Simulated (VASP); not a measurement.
# SnIr3 (Im-3m) in VASP: further runs, part 2 of 2

VASP 6.6.1. Earlier steps stand in the parts before.

## 3. Single point, PBE, collinear spin

INCAR reads:

```
PREC = Accurate
ENCUT = 500
EDIFF = 1E-6
ISMEAR = 0
SIGMA = 0.1
LREAL = F
LASPH = T
NELM = 200
ALGO = Normal
ISIF = 2
LWAVE = F
LCHARG = F
ISPIN = 2
MAGMOM = 0 1 1 1
LORBIT = 11
LMAXMIX = 4
GGA = PE
NBANDS = 32
GGA_COMPAT = F
```

KPOINTS reads:

```
Automatic mesh
0
Gamma
  4 4 4
```

POSCAR reads:

```
SnIr3
1.0
   -2.6482749736      2.6482749736      2.6482749736
    2.6482749736     -2.6482749736      2.6482749736
    2.6482749736      2.6482749736     -2.6482749736
Sn Ir
1 3
Direct
    0.0000000000      0.0000000000      0.0000000000
    0.0000000000      0.5000000000      0.5000000000
    0.5000000000      0.0000000000      0.5000000000
    0.5000000000      0.5000000000      0.0000000000
```

Potentials or basis: VASP PAW PBE potentials, release 64 (Sn_d, Ir).

Run with:

```sh
$ cat potpaw_PBE.64/Sn_d/POTCAR potpaw_PBE.64/Ir/POTCAR > POTCAR
$ mpirun -np 1 vasp_std > vasp.out
```

OUTCAR:

```text
PREC = Accurate
   ENCUT = 500
   EDIFF = 1E-6
   ISMEAR = 0
   LREAL = F
   LASPH = T
   NELM = 200
   ISIF = 2
   ISPIN = 2
   LORBIT = 11
   GGA = PE

 ion  position               nearest neighbor table
   1  0.000  0.000  0.000-   2 2.65   3 2.65   4 2.65   2 2.65   3 2.65   4 2.65
   2  0.000  0.500  0.500-   1 2.65   3 2.65   4 2.65   1 2.65   4 2.65   3 2.65
   3  0.500  0.000  0.500-   1 2.65   2 2.65   4 2.65   4 2.65   1 2.65   2 2.65
   4  0.500  0.500  0.000-   1 2.65   2 2.65   3 2.65   3 2.65   2 2.65   1 2.65

  LATTYP: Found a body centered cubic cell.
 ALAT       =     5.2965499472

  Lattice vectors:

 A1 = (  -2.6482749736,   2.6482749736,   2.6482749736)
 A2 = (   2.6482749736,  -2.6482749736,   2.6482749736)
 A3 = (   2.6482749736,   2.6482749736,  -2.6482749736)

Analysis of symmetry for initial positions (statically):
=====================================================================
 Subroutine PRICEL returns:
[... 746 lines left out ...]

  FORCE on cell =-STRESS in cart. coord.  units (eV):
  Direction    XX          YY          ZZ          XY          YZ          ZX
  --------------------------------------------------------------------------------------
  -------------------------------------------------------------------------------------
  Total       -0.1653822     -0.1653822     -0.1653822      0.0000000     -0.0000000      0.0000000
  in kB       -3.5665646     -3.5665646     -3.5665646      0.0000000     -0.0000000      0.0000000
  external PRESSURE =      -3.5665646 kB  Pullay stress =       0.0000000 kB

 VOLUME and BASIS-vectors are now :
 -----------------------------------------------------------------------------
  energy-cutoff  :      500.00
  volume of cell :       74.29
      direct lattice vectors                 reciprocal lattice vectors
    -2.648274974  2.648274974  2.648274974     0.000000000  0.188802147  0.188802147
     2.648274974 -2.648274974  2.648274974     0.188802147  0.000000000  0.188802147
     2.648274974  2.648274974 -2.648274974     0.188802147  0.188802147  0.000000000

 POSITION                                       TOTAL-FORCE (eV/Angst)
 -----------------------------------------------------------------------------------
      0.00000      0.00000      0.00000        -0.000000      0.000000     -0.000000
      2.64827      0.00000      0.00000         0.000000      0.000000     -0.000000
      0.00000      2.64827      0.00000        -0.000000     -0.000000      0.000000
      0.00000      0.00000      2.64827         0.000000     -0.000000     -0.000000
 -----------------------------------------------------------------------------------
    total drift:                                0.000000      0.000000     -0.000000

  FREE ENERGIE OF THE ION-ELECTRON SYSTEM (eV)
  ---------------------------------------------------
  free  energy   TOTEN  =       -27.2650681266 eV

  energy  without entropy=      -27.2361469332  energy(sigma->0) =      -27.25060753

 total charge

# of ion       s       p       d       tot
------------------------------------------
    1        1.144   1.171  10.100  12.415
    2        0.691   0.431   7.070   8.193
    3        0.691   0.431   7.070   8.193
    4        0.691   0.431   7.070   8.193
--------------------------------------------------
tot          3.217   2.466  31.311  36.994

 magnetization (x)

# of ion       s       p       d       tot
------------------------------------------
    1        0.000  -0.000   0.000  -0.000
    2       -0.000   0.000   0.001   0.001
    3       -0.000   0.000   0.001   0.001
    4       -0.000   0.000   0.001   0.001
--------------------------------------------------
tot          0.000   0.000   0.004   0.004
```

OSZICAR:

```text
N       E                     dE             d eps       ncg     rms          rms(c)
DAV:   1     0.430086445293E+03    0.43009E+03   -0.17662E+04  1096   0.159E+03
DAV:   2     0.146475460720E+02   -0.41544E+03   -0.39007E+03  1024   0.494E+02
DAV:   3    -0.267028937604E+02   -0.41350E+02   -0.40080E+02  1176   0.139E+02
DAV:   4    -0.282009680590E+02   -0.14981E+01   -0.14958E+01  1200   0.281E+01
DAV:   5    -0.282426220629E+02   -0.41654E-01   -0.41651E-01  1368   0.425E+00    0.159E+01
DAV:   6    -0.273850558851E+02    0.85757E+00   -0.37894E+00  1192   0.135E+01    0.608E+00
DAV:   7    -0.272803585781E+02    0.10470E+00   -0.21019E-01  1296   0.526E+00    0.380E+00
DAV:   8    -0.272637620316E+02    0.16597E-01   -0.98338E-02  1264   0.219E+00    0.720E-01
DAV:   9    -0.272637425718E+02    0.19460E-04   -0.10431E-02  1376   0.985E-01    0.478E-01
DAV:  10    -0.272645056357E+02   -0.76306E-03   -0.28349E-03  1376   0.452E-01    0.201E-01
DAV:  11    -0.272650214643E+02   -0.51583E-03   -0.87042E-04  1224   0.183E-01    0.705E-02
DAV:  12    -0.272650675246E+02   -0.46060E-04   -0.74113E-05  1360   0.600E-02    0.246E-02
DAV:  13    -0.272650681266E+02   -0.60204E-06   -0.66382E-06  1248   0.225E-02
   1 F= -.27265068E+02 E0= -.27250608E+02  d E =-.289212E-01  mag=     0.0005
```

It took 28 s on 1 thread of Intel Xeon 8481C, shared host; peak memory 0.25 GiB.

What came out:

```
Free energy                                           : -27.2651 eV
Pressure                                              : -0.4 GPa
Net moment                                            : 0.01 μB per cell
Valence electrons inside the program's atomic spheres : Sn 12.41; Ir 8.19
```

Levels at points of the mesh, in eV from the Fermi level:
Spin up:
```
           k point  band 18  band 19  band 20  band 21  band 22  band 23
(0.00, 0.00, 0.00)     0.33     0.33     0.33     0.46     0.46     0.46
(0.50, 0.00, 0.00)    -1.81    -1.38    -0.79    -0.19     0.11     0.94
(0.50, 0.50, 0.50)    -1.26    -1.26    -1.26     0.45     0.45     0.45
```
Spin down:
```
           k point  band 17  band 18  band 19  band 20  band 21  band 22  band 23  band 24
(0.00, 0.00, 0.00)    -0.80     0.33     0.33     0.33     0.46     0.46     0.46     2.94
(0.50, 0.00, 0.00)    -1.90    -1.81    -1.38    -0.79    -0.19     0.11     0.94     1.96
(0.50, 0.50, 0.50)    -1.32    -1.25    -1.25    -1.25     0.45     0.45     0.45     3.09
```

Caveat: the k points lie up to 0.42 Å⁻¹ apart; spin-orbit coupling is left out, which moves the levels of the heavy elements.

## 4. Relaxation of cell and atoms, PBE

This run uses another cell than the first one, of 18.49 Å³/atom.

INCAR reads:

```
  PREC = Accurate
  ENCUT = 500
  EDIFF = 1E-7
  ISMEAR = 0
  SIGMA = 0.1
  LREAL = False
  LASPH = True
  NELM = 120
  ALGO = Normal
  ISIF = 3
  LWAVE = False
  LCHARG = False
  GGA = PE
  IBRION = 2
  NSW = 90
  EDIFFG = -0.04
  GGA_COMPAT = False
  NELMIN = 4
```

KPOINTS reads:

```
Automatic mesh
0
Gamma
  6 6 6
```

POSCAR reads:

```
SnIr3
1.0
   -2.6441729711      2.6441729711      2.6441729711
    2.6441729711     -2.6441729711      2.6441729711
    2.6441729711      2.6441729711     -2.6441729711
Sn Ir
1 3
Direct
    0.0000000000      0.0000000000      0.0000000000
    0.0000000000      0.5000000000      0.5000000000
    0.5000000000      0.0000000000      0.5000000000
    0.5000000000      0.5000000000      0.0000000000
```

Run with:

```sh
$ cat potpaw_PBE.64/Sn_d/POTCAR potpaw_PBE.64/Ir/POTCAR > POTCAR
$ mpirun -np 1 vasp_std > vasp.out
```

It took 76 s on 1 thread of Intel Xeon 8481C, shared host; peak memory 0.22 GiB.

It converged, with:

```yaml
Free_energy: -27.1494 eV
Relaxed_volume: 18.58 Å³/atom
Relaxed_cell: a = 4.587 Å, b = 4.587 Å, c = 4.587 Å, α = 109.47°, β = 109.47°, γ = 109.47°
Space_group_after_relaxing_to_0.1_Å: Im-3m (No. 229)
Energy_gained_by_relaxing: 0.3 meV/atom
Ionic_steps: 3
Pressure_after_relaxing: 0.0 GPa
Band_gap_on_the_k_mesh: zero (an odd number of electrons rules out a gap without spin polarisation)
```

Step by step:
```tsv
step	energy change (eV)	largest force (eV/Å)	pressure (GPa)	volume (Å³)
1	0.0000	0.0000	0.93	73.95
2	0.0036	0.0000	-1.87	75.10
3	-0.0011	0.0000	0.00	74.32
```

Final structure:
```
Sn Ir
1.0
    -2.64858    2.64858    2.64858
     2.64858   -2.64858    2.64858
     2.64858    2.64858   -2.64858
Sn Ir
1 3
Cartesian
  0.0000 0.0000 0.0000
  2.6486 0.0000 0.0000
  0.0000 2.6486 0.0000
  0.0000 0.0000 2.6486
```

Levels at points of the mesh, in eV from the Fermi level:
| k point | band 17 | band 18 | band 19 | band 20 | band 21 | band 22 | band 23 | band 24 |
| --- | --- | --- | --- | --- | --- | --- | --- | --- |
| (0.00, 0.00, 0.00) | -0.71 | 0.52 | 0.52 | 0.52 | 0.54 | 0.54 | 0.54 | 3.02 |
| (0.50, 0.00, 0.00) | -1.82 | -1.71 | -1.28 | -0.69 | -0.11 | 0.19 | 1.08 | 2.11 |
| (0.50, 0.50, 0.50) | -1.20 | -1.16 | -1.16 | -1.16 | 0.53 | 0.53 | 0.53 | 3.22 |

Caveat: spin-orbit coupling is left out, which moves the levels of the heavy elements.

## 5. Overview

| task | spin | cell | k mesh | gap on the mesh (eV) | pressure (GPa) |
| --- | --- | --- | --- | --- | --- |
| single point | off | a = 4.587 Å, angles 109.5°, 4 atoms | 12 × 12 × 12 | none | 0.0 |
| single point | collinear | a = 4.587 Å, angles 109.5°, 4 atoms | 4 × 4 × 4 | none | -0.4 |
| relaxation of cell and atoms | off | relaxed from a = 4.580 Å, angles 109.5°, 4 atoms | 6 × 6 × 6 | none | 0.0 |

Alike in all rows: level PBE; potentials or basis VASP PAW PBE potentials, release 64 (Sn_d, Ir); cutoff (eV) 500; smearing gaussian 0.1 eV.

Caveats: some runs use coarse meshes; spin-orbit coupling is left out, which moves the levels of the heavy elements.

Absolute energies hang on the potentials; compare differences alone.
